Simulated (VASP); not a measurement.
TePdSe, 3 atoms in the cell. The structure is trigonal, space group P3m1 (No. 156). The conventional cell has a = 3.927 Å, b = 3.927 Å, c = 5.029 Å, α = 90.00°, β = 90.00°, γ = 120.00°. Within 3.5 Å of Te (site symmetry 3m) lie 3 Pd at 2.66 Å and 6 Se at 3.28 to 3.50 Å. Pd (site symmetry 3m) has 3 Se at 2.60 Å and 3 Te at 2.66 Å within 3.4 Å. Within 3.5 Å of Se (site symmetry 3m) lie 3 Pd at 2.60 Å and 6 Te at 3.28 to 3.50 Å. 

```yaml
Program: VASP 6.6.1
Task: single point
Functional: LDA
Potentials_or_basis: VASP PAW LDA potentials, release 64 (Te, Pd, Se)
Cutoff: 500 eV
k_mesh: 10 × 10 × 7
Occupations: methfessel-paxton, width 0.3 eV
Spin: no spin polarisation
Dipole_correction: no
Further_INCAR_settings: ALGO = Normal; EDIFF = 1e-06; NBANDS = 18
```

Potentials or basis: VASP PAW LDA potentials, release 64 (Te, Pd, Se).

Run with:

```bash
$ cat potpaw_LDA.64/Te/POTCAR potpaw_LDA.64/Pd/POTCAR potpaw_LDA.64/Se/POTCAR > POTCAR
$ mpirun -np 1 vasp_std > vasp.out
```

Hardware: 1 thread of Intel Xeon 8481C (shared host).

Task: Estimate the wall time of this run.

Result: It took 78 s on 1 thread of Intel Xeon 8481C, with other jobs on the host, peak memory 0.24 GiB. Counts: scf iterations 13, k points 80.
